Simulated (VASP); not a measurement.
# In2O3 (P1) in VASP: single point with LDA

Aim: the single point of In2O3 with LDA.

Program: VASP 6.6.1. These are calculated values, not measurements. Logs are shortened: lines on timing, memory, paths and dates and some standing lists are left out, and cuts for length are marked.

## (1) The cell of the first run

The typed cell holds 20 atoms: a = 10.724 Å, b = 10.724 Å, c = 10.724 Å, α = 31.26°, β = 31.26°, γ = 31.26°.

## (2) Single point, LDA

INCAR

```
SYSTEM = In2O3
PREC = Accurate
ENCUT = 520
EDIFF = 1E-6
ISMEAR = -1
SIGMA = 0.36
LREAL = Auto
LASPH = .TRUE.
NELM = 80
ALGO = Normal
ISIF = 2
LWAVE = .FALSE.
LCHARG = .FALSE.
GGA = CA
NBANDS = 104
```

KPOINTS

```
Automatic mesh
0
G
  3 3 3
  0 0 0
```

POSCAR

```
In2O3
1.0
   -2.8896370000     -1.6683330000     10.1912680000
    2.8896370000     -1.6683330000     10.1912680000
    0.0000000000      3.3366650000     10.1912680000
In O
8 12
Direct
    0.2543421548      0.3243509483      0.3471288849
    0.4039676013      0.4524511997      0.3841235927
    0.1043574871      0.3250772522      0.2024297156
    0.2072625599      0.1509925163     -0.0636597423
    0.8878643439      0.7737669677      0.7624242622
    0.8478122073      0.9526004558      0.9954514041
    0.6069627036      0.6789094567      0.7455237367
    0.5366725112      0.5458778197      0.5746919278
    0.3735463777      0.9854225407      0.3511028804
    0.8336281712      0.1781825218      0.5905708751
   -0.2113572607      0.6841531442      1.1262985570
    0.8944904679      0.7090000413      0.3079890045
    0.2575800118      0.7738732348      0.8245081509
    0.5859498516      0.3623577533      0.9238244988
    0.0342419753      0.3888193842      0.6517607333
    0.4201229520      0.8578249886     -0.1094378004
    0.5512618560      0.1060156192      0.4150424756
    0.2992110296      0.4035147882      0.7965380618
    0.8151552207      0.3759651079      0.0999457096
    0.1803678490      0.7973311561      0.4105678917
```

Potentials or basis: VASP PAW LDA potentials, release 64 (In_d, O).

On the command line:

```bash
cat potpaw_LDA.64/In_d/POTCAR potpaw_LDA.64/O/POTCAR > POTCAR
mpirun -np 1 vasp_std > vasp.out
```

OUTCAR:

```text
SYSTEM = In2O3
   PREC = Accurate
   ENCUT = 520
   EDIFF = 1E-6
   ISMEAR = -1
   LREAL = Auto
   LASPH = .TRUE.
   NELM = 80
   ISIF = 2
   GGA = CA

 ion  position               nearest neighbor table
   1  0.254  0.324  0.347-  17 2.11  15 2.15  12 2.16  14 2.27   9 2.59  13 2.90   3 3.04   2 3.23
                             7 3.36   6 3.45   7 3.57   7 3.58   6 3.62   6 3.71
   2  0.404  0.452  0.384-  19 2.13  20 2.23  17 2.27  15 2.50  16 2.71   4 2.75   1 3.23   5 3.45
                             4 3.53   7 3.56   5 3.92   4 3.99
   3  0.104  0.325  0.202-  11 2.01   9 2.03  10 2.05  18 2.28   8 2.93   1 3.04   8 3.25   6 3.32
                             5 3.41   4 3.61   6 3.86   5 3.92   8 3.95
   4  0.207  0.151  0.936-  16 1.95  19 1.96  18 2.38  20 2.59   2 2.75  15 2.75   5 3.21   5 3.50
                             2 3.53   3 3.61   7 3.72   2 3.99
   5  0.888  0.774  0.762-  20 1.91  11 2.35  18 2.39  19 2.52  10 2.53   4 3.21   3 3.41   2 3.45
                             4 3.50   8 3.72   6 3.88   3 3.92   2 3.92
   6  0.848  0.953  0.995-  12 1.99  13 2.04  14 2.15  11 2.31   9 2.57  10 2.70   3 3.32   8 3.45
                             1 3.45   8 3.51   1 3.62   1 3.71   3 3.86   5 3.88   8 3.94
   7  0.607  0.679  0.746-  16 1.82  14 2.17  15 2.19  17 2.26  13 2.31  12 2.45   1 3.36   2 3.56
                             1 3.57   1 3.58   4 3.72   8 3.82
   8  0.537  0.546  0.575-  10 2.01  18 2.13   9 2.19  11 2.25  13 2.66  14 2.68   3 2.93   3 3.25
                             6 3.45   6 3.51   5 3.72   7 3.82   6 3.94   3 3.95
   9  0.374  0.985  0.351-   3 2.03   8 2.19   6 2.57   1 2.59
  10  0.834  0.178  0.591-   8 2.01   3 2.05   5 2.53   6 2.70
  11  0.789  0.684  0.126-   3 2.01   8 2.25   6 2.31   5 2.35
  12  0.894  0.709  0.308-   6 1.99   1 2.16   7 2.45
  13  0.258  0.774  0.825-   6 2.04   7 2.31   8 2.66   1 2.90
  14  0.586  0.362  0.924-   6 2.15   7 2.17   1 2.27   8 2.68
  15  0.034  0.389  0.652-   1 2.15   7 2.19   2 2.50   4 2.75
  16  0.420  0.858  0.891-   7 1.82   4 1.95   2 2.71
  17  0.551  0.106  0.415-   1 2.11   7 2.26   2 2.27
  18  0.299  0.404  0.797-   8 2.13   3 2.28   4 2.38   5 2.39
  19  0.815  0.376  0.100-   4 1.96   2 2.13   5 2.52
  20  0.180  0.797  0.411-   5 1.91   2 2.23   4 2.59

  LATTYP: Found a trigonal (rhomboedric) cell.
 ALAT       =    10.7235852418
 COS(alpha) =     0.8547766141

  Lattice vectors:

 A1 = (  -2.8896370000,  -1.6683330000,  10.1912680000)
 A2 = (   2.8896370000,  -1.6683330000,  10.1912680000)
 A3 = (   0.0000000000,   3.3366650000,  10.1912680000)

Analysis of symmetry for initial positions (statically):
=====================================================================
 Subroutine PRICEL returns:
 Original cell was already a primitive cell.

 Routine SETGRP: Setting up the symmetry group for a
 trigonal (rhombohedral) supercell.

 Subroutine GETGRP returns: Found  1 space group operations
 (whereof  1 operations were pure point group operations)
 out of a pool of 12 trial point group operations.

The static configuration has the point symmetry C_1 .

Analysis of symmetry for dynamics (positions and initial velocities):
=====================================================================
 Subroutine PRICEL returns:
 Original cell was already a primitive cell.

 Routine SETGRP: Setting up the symmetry group for a
 trigonal (rhombohedral) supercell.

 Subroutine GETGRP returns: Found  1 space group operations
 (whereof  1 operations were pure point group operations)
 out of a pool of 12 trial point group operations.

The dynamic configuration has the point symmetry C_1 .

 Subroutine INISYM returns: Found  1 space group operations
 (whereof  1 operations are pure point group operations),
 and found     1 'primitive' translations

----------------------------------------------------------------------------------------

                                     Primitive cell

  volume of cell :     294.7850

  direct lattice vectors                    reciprocal lattice vectors
    -2.889637000 -1.668333000 10.191268000    -0.173032114 -0.099900140  0.032707736
     2.889637000 -1.668333000 10.191268000     0.173032114 -0.099900140  0.032707736
     0.000000000  3.336665000 10.191268000     0.000000000  0.199800280  0.032707745

  length of vectors
    10.723585242 10.723585242 10.723585071     0.202459741  0.202459741  0.202459745

  position of ions in fractional coordinates (direct lattice)
     0.254342155  0.324350948  0.347128885
     0.403967601  0.452451200  0.384123593
     0.104357487  0.325077252  0.202429716
     0.207262560  0.150992516  0.936340258
     0.887864344  0.773766968  0.762424262
     0.847812207  0.952600456  0.995451404
[... 12 lines left out ...]
     0.815155221  0.375965108  0.099945710
     0.180367849  0.797331156  0.410567892

  ion indices of the primitive-cell ions
   primitive index   ion index
                 1           1
                 2           2
                 3           3
                 4           4
                 5           5
                 6           6
[... 12 lines left out ...]
                19          19
                20          20

----------------------------------------------------------------------------------------

 KPOINTS: Automatic mesh

Automatic generation of k-mesh.
 Grid dimensions read from file:
 generate k-points for:    3    3    3

 Generating k-lattice:

  Cartesian coordinates                     Fractional coordinates (reciprocal lattice)
    -0.057677371 -0.033300047  0.010902579     0.333333333  0.000000000  0.000000000
     0.057677371 -0.033300047  0.010902579     0.000000000  0.333333333  0.000000000
     0.000000000  0.066600093  0.010902582     0.000000000  0.000000000  0.333333333

  Length of vectors
     0.067486580  0.067486580  0.067486582

  Shift w.r.t. Gamma in fractional coordinates (k-lattice)
     0.000000000  0.000000000  0.000000000

 Subroutine IBZKPT returns following result:
 ===========================================

 Found     14 irreducible k-points:

 Following reciprocal coordinates:
            Coordinates               Weight
  0.000000  0.000000  0.000000      1.000000
  0.333333  0.000000  0.000000      2.000000
  0.000000  0.333333  0.000000      2.000000
  0.000000  0.000000  0.333333      2.000000
  0.333333  0.333333  0.000000      2.000000
 -0.333333 -0.000000 -0.333333      2.000000
  0.000000  0.333333  0.333333      2.000000
 -0.333333  0.333333  0.000000      2.000000
  0.333333  0.000000 -0.333333      2.000000
 -0.000000 -0.333333  0.333333      2.000000
  0.333333  0.333333  0.333333      2.000000
 -0.333333  0.333333  0.333333      2.000000
  0.333333 -0.333333  0.333333      2.000000
  0.333333  0.333333 -0.333333      2.000000
   k-points           NKPTS =     14   k-points in BZ     NKDIM =     14   number of bands    NBANDS=    104
   number of dos      NEDOS =    301   number of ions     NIONS =     20
   total plane-waves  NPLWV = 512000
   dimension x,y,z NGX =    80 NGY =   80 NGZ =   80
   dimension x,y,z NGXF=   160 NGYF=  160 NGZF=  160
   ions per type =               8  12
   NGX,Y,Z   is equivalent  to a cutoff of  12.40, 12.40, 12.40 a.u.
   NGXF,Y,Z  is equivalent  to a cutoff of  24.80, 24.80, 24.80 a.u.
 SYSTEM =  In2O3
   PREC   = accura    normal or accurate (medium, high low for compatibility)
   ISTART =      0    job   : 0-new  1-cont  2-samecut
   ICHARG =      2    charge: 1-file 2-atom 10-const
   ISPIN  =      1    spin polarized calculation?
   LNONCOLLINEAR =      F non collinear calculations
   LSORBIT =      F    spin-orbit coupling
   LASPH  =      T    aspherical Exc in radial PAW
   ENCUT  =  520.0 eV  38.22 Ry    6.18 a.u.  19.94 19.94 19.94*2*pi/ulx,y,z
   NELM   =     80;   NELMIN=  2; NELMDL= -5     # of ELM steps
   EDIFF  = 0.1E-05   stopping-criterion for ELM
   LREAL  =      T    real-space projection
   EDIFFG = 0.1E-04   stopping-criterion for IOM
   NSW    =      0    number of steps for IOM
   IBRION =     -1    ionic relax: 0-MD 1-quasi-New 2-CG
   NFREE  =      0    steps in history (QN), initial steepest desc. (CG)
   ISIF   =      2    stress and relaxation
   ISYM   =      2    0-nonsym 1-usesym 2-fastsym
   POTIM  = 0.5000    time-step for ionic-motion
   TEBEG  =    0.0;   TEEND  =   0.0 temperature during run
   PSTRESS=    0.0 pullay stress
   NELECT =     176.0000    total number of electrons
   NUPDOWN=      -1.0000    fix difference up-down
   EMIN   =  10.00;   EMAX   =-10.00  energy-range for DOS
   EFERMI =   0.00;   METHOD = LEGACY
   ISMEAR =    -1;   SIGMA  =   0.36  broadening in eV -4-tet -1-fermi 0-gaus
   EFERMI_NEDOS =   21; number of points for ismear=-14 and -15
   IALGO  =     38    algorithm
   IMIX   =      4    mixing-type and parameters
     AMIX     =   0.40;   BMIX     =  1.00
     AMIX_MAG =   1.60;   BMIX_MAG =  1.00
  volume/ion in A,a.u.               =      14.74        99.47
  Fermi-wavevector in a.u.,A,eV,Ry     =   1.378512  2.605010 25.855091  1.900296
  Thomas-Fermi vector in A             =   2.503567
   LORBIT       =      0    0 simple, 1 ext, 2 COOP (PROOUT), +10 PAW based schemes
   GGA     = CA    functional components
   LHFCALC =     F    Hartree Fock is set to
   AEXX    =    0.0000 exact exchange contribution
   IVDW    =     0    specifies the selected vdW correction
   LEPSILON=     F    determine dielectric tensor
   LRPA    =     F    only Hartree local field effects (RPA)
 non-spin polarized calculation
  energy-cutoff  :      520.00
  volume of cell :      294.79
 maximum number of plane-waves:      7952
   NGX = 39   NGY = 39   NGZ = 39

 number of electron     176.0000000 magnetization

 Free energy of the ion-electron system (eV)
  ---------------------------------------------------
  ext. energy  EPLUGINS =         0.00000000
  ---------------------------------------------------
  free energy    TOTEN  =      -112.36651939 eV

  energy without entropy =     -110.25844870  energy(sigma->0) =     -111.31248404

 E-fermi :   5.0442     XC(G=0): -10.9018

 val. band max:        5.0357032791   @ k =   0.0000   0.0000   0.3333
 cond. band min:       5.0929434618   @ k =   0.3333   0.3333   0.0000
 fundamental gap:      0.0572401828
 Fermi energy:         5.0441913222

 k-point     1 :       0.0000    0.0000    0.0000
  band No.  band energies     occupation
      1     -13.7503      2.00000
      2     -13.6402      2.00000
      3     -13.1238      2.00000
      4     -13.0071      2.00000
      5     -12.9117      2.00000
      6     -12.6609      2.00000
[... 92 lines left out ...]
     99      10.1819      0.00000
    100      10.5398      0.00000

 k-point     2 :       0.3333    0.0000    0.0000
  band No.  band energies     occupation
      1     -13.6888      2.00000
      2     -13.4926      2.00000
      3     -13.1112      2.00000
      4     -12.9964      2.00000
      5     -12.8539      2.00000
      6     -12.6884      2.00000
[... 1225 lines left out ...]
     99       9.9707      0.00000
    100      10.3973      0.00000

 k-point    14 :       0.3333    0.3333   -0.3333
  band No.  band energies     occupation
      1     -13.7001      2.00000
      2     -13.5780      2.00000
      3     -13.1457      2.00000
      4     -13.0204      2.00000
      5     -12.8525      2.00000
      6     -12.6989      2.00000
[... 92 lines left out ...]
     99       9.9263      0.00000
    100      10.2940      0.00000
 [bands above 100 left out]

------------------------ aborting loop because EDIFF is reached ----------------------------------------

  FORCE on cell =-STRESS in cart. coord.  units (eV):
  Direction    XX          YY          ZZ          XY          YZ          ZX
  --------------------------------------------------------------------------------------
  -------------------------------------------------------------------------------------
  Total        1.1213797     -3.0290964    -16.1978301      6.3342492      8.4833884     -1.8497224
  in kB        6.0947774    -16.4633519    -88.0363456     34.4270897     46.1078121    -10.0533711
  external PRESSURE =     -32.8016400 kB  Pullay stress =       0.0000000 kB

 VOLUME and BASIS-vectors are now :
 -----------------------------------------------------------------------------
  energy-cutoff  :      520.00
  volume of cell :      294.79
      direct lattice vectors                 reciprocal lattice vectors
    -2.889637000 -1.668333000 10.191268000    -0.173032114 -0.099900140  0.032707736
     2.889637000 -1.668333000 10.191268000     0.173032114 -0.099900140  0.032707736
     0.000000000  3.336665000 10.191268000     0.000000000  0.199800280  0.032707745

 POSITION                                       TOTAL-FORCE (eV/Angst)
 -----------------------------------------------------------------------------------
      0.20230      0.19280      9.43530        -0.293399      0.245096      0.277014
      0.14010     -0.14710     12.64270        -0.129135     -1.440983     -0.791408
      0.63780     -0.04100      6.43950        -2.227529     -0.840050     -1.442030
     -0.16260      2.52656     13.19357         0.094120      1.522339      0.630094
     -0.32970     -0.22820     24.70420         0.691975      2.779768      1.729661
      0.30280      0.31780     28.49340         1.484474     -0.496479     -0.832569
[... 12 lines left out ...]
     -1.26910     -1.65370     13.15760         1.826314     -0.355315      1.097549
      1.78280     -0.26120     14.14820        -0.893803     -3.178108     -2.025048
 -----------------------------------------------------------------------------------
    total drift:                               -0.001055      0.005830      0.028164

  FREE ENERGIE OF THE ION-ELECTRON SYSTEM (eV)
  ---------------------------------------------------
  free  energy   TOTEN  =      -112.3665193884 eV

  energy  without entropy=     -110.2584487007  energy(sigma->0) =     -111.31248404
```

It took 74 min on 1 thread of Oxide Virtual Turin-like, shared host; peak memory 0.81 GiB.

What came out:

- Free energy: -112.3665 eV
- Pressure: -3.3 GPa
- Largest force: 6.342 eV/Å
- Band gap on the k mesh: 0.08 eV (least direct gap 0.27 eV)

Forces in eV/Å, atoms in the order of the input:
```
In  -0.293  0.245  0.277
In  -0.129 -1.441 -0.791
In  -2.228 -0.840 -1.442
In   0.094  1.522  0.630
In   0.692  2.780  1.730
In   1.484 -0.496 -0.833
In  -3.162 -3.150 -4.505
In   2.562 -0.035  0.743
O    0.040 -0.880  1.205
O   -1.036  1.326  0.053
O    0.422 -1.050  0.062
O   -1.108  2.062 -0.262
O    0.616 -1.237 -0.580
O   -1.510  0.836 -0.665
O    0.433 -0.228  1.284
O    0.917  3.326  3.897
O    0.651 -1.019 -0.011
O    0.621  1.812  0.136
O    1.826 -0.355  1.098
O   -0.894 -3.178 -2.025
```

Caveat: the k points lie up to 0.42 Å⁻¹ apart; the smearing spreads over this small gap; the atoms stand as in a frame of molecular dynamics; so wide a smearing shifts energies and pressures; semilocal functionals underestimate gaps, and a narrow one can read as zero; spin-orbit coupling is left out, which moves the levels of the heavy elements; forces of over 1 eV/Å act on the atoms, so gaps and moduli don't describe the material at rest. A k mesh can miss the band edges.

The gap in the log of VASP goes by the Fermi energy; the results here count the filled bands.